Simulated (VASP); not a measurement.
Al2BiSb, 4 atoms in the cell. The structure is tetragonal, space group P-4m2 (No. 115). Conventional cell: a = 4.435 Å, b = 4.435 Å, c = 6.261 Å, α = 90.00°, β = 90.00°, γ = 90.00°. Within 3.5 Å of Sb (site symmetry -4m2) lie 4 Al at 2.69 Å. Within 3.5 Å of Al (site symmetry 2mm) lie 2 Sb at 2.69 Å and 2 Bi at 2.74 Å. Bi (site symmetry -4m2) has 4 Al at 2.74 Å within 3.6 Å. 

```yaml
Program: VASP 6.6.1
Task: single point
Functional: PBE0
Potentials_or_basis: VASP PAW PBE potentials, release 64 (Sb, Al, Bi_d)
Cutoff: 520 eV
k_mesh: 4 × 4 × 2
Occupations: gaussian, width 0.01 eV
Spin: no spin polarisation
Dipole_correction: no
Grid_for_exact_exchange_PRECFOCK: Normal
Further_INCAR_settings: ALGO = Normal; EDIFF = 1e-06; NBANDS = 21
Share_of_exact_exchange: 0.25
```

Potentials or basis: VASP PAW PBE potentials, release 64 (Sb, Al, Bi_d).

Command:

```bash
$ cat potpaw_PBE.64/Sb/POTCAR potpaw_PBE.64/Al/POTCAR potpaw_PBE.64/Bi_d/POTCAR > POTCAR
$ cp INCAR.step1 INCAR
$ mpirun -np 1 vasp_std > vasp.out
$ cp INCAR.step2 INCAR
$ mpirun -np 1 vasp_std > vasp.out
```

Hardware: 1 thread of Intel(R) Xeon(R) Platinum 8259CL CPU @ 2.50GHz (Skylake/Cascade Lake) (shared host).

Task: How long does it take, and how much memory?

Result: Run time: 24 min on 1 thread of Intel(R) Xeon(R) Platinum 8259CL CPU @ 2.50GHz (Skylake/Cascade Lake), with other jobs on the host, peak memory 0.29 GiB. Counts: k points 12.
